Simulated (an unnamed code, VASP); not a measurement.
NbC in VASP and in the unnamed code

The input INCAR:

```
PREC = Accurate ; ENCUT = 600
EDIFF = 1E-6 ; ISMEAR = -1
SIGMA = 0.05 ; LREAL = F
LASPH = T ; NELM = 120
ALGO = Normal ; ISIF = 2
LWAVE = F ; LCHARG = T
GGA = CA ; LELF = T
LVHAR = T ; NBANDS = 16
GGA_COMPAT = F
```

The input KPOINTS:

```
Automatic mesh
0
Gamma
  10 10 10
```

File POSCAR:

```
NbC
1.0
    0.0000000000      2.2639553458      2.2639553458
    2.2639553458      0.0000000000      2.2639553458
    2.2639553458      2.2639553458      0.0000000000
Nb C
1 1
Direct
    0.0000000000      0.0000000000      0.0000000000
    0.5000000000      0.5000000000      0.5000000000
```

input.yaml

```yaml
crystal:
  lattice:
    - [0.0, 2.2639553458, 2.2639553458]
    - [2.2639553458, 0.0, 2.2639553458]
    - [2.2639553458, 2.2639553458, 0.0]
  atoms:
    - { symbol: Nb, position: [0.0, 0.0, 0.0] }
    - { symbol: C, position: [0.5, 0.5, 0.5] }
hamiltonian:
  xc: lda
  pseudopotentials: { kind: paw }
kpoints:
  mp_grid: { grid: [10, 10, 10] }
scf:
  occupations: { method: fermi_dirac, width: 0.05 }
output:
  forces: true
  stress: true
  eigenvalues: true
```

Alike in both runs: task single point; functional LDA; k mesh 10 × 10 × 10; occupations fermi-dirac, width 0.05 eV; no spin polarisation.

|  | VASP | unnamed code |
| --- | --- | --- |
| version | VASP 6.6.1 | unnamed code |
| potentials or method | VASP PAW LDA potentials, release 64 (Nb_sv, C) | unnamed-code PAW |
| plane-wave cutoff (eV) | 600 | 420 |
| valence electrons in the cell | 17 | 17 |

|  | VASP | unnamed code | unnamed code less VASP |
| --- | --- | --- | --- |
| gap on the k mesh at the Fermi level (eV) | none | none | - |
| pressure (GPa) | -19.7 | -19.7 | +0.03 |

LDA's correlation is that of Perdew and Zunger in VASP and of Perdew and Wang (1992) in the unnamed code. A gap of «none» marks a metal or a gap that the smearing closes.

Time and hardware:

|  | VASP | unnamed code |
| --- | --- | --- |
| wall time | not given | 0.92 s |
| run on | 1 core | 1 thread |
| processor | Intel Xeon 6975P-C | Intel Xeon at 2.3 GHz |
| launch command | `mpirun -np 1 vasp_std > vasp.out` | `dft run input.yaml --threads 1 --pin off --max-ram 3584MiB --backend cpu --events-out ev --progress --plain --runs-dir out` |

Each run was timed once on a host shared with other jobs, which can slow it. A time includes anything else that the run computed. The unnamed code was a development build. These times show the scale of the cost.
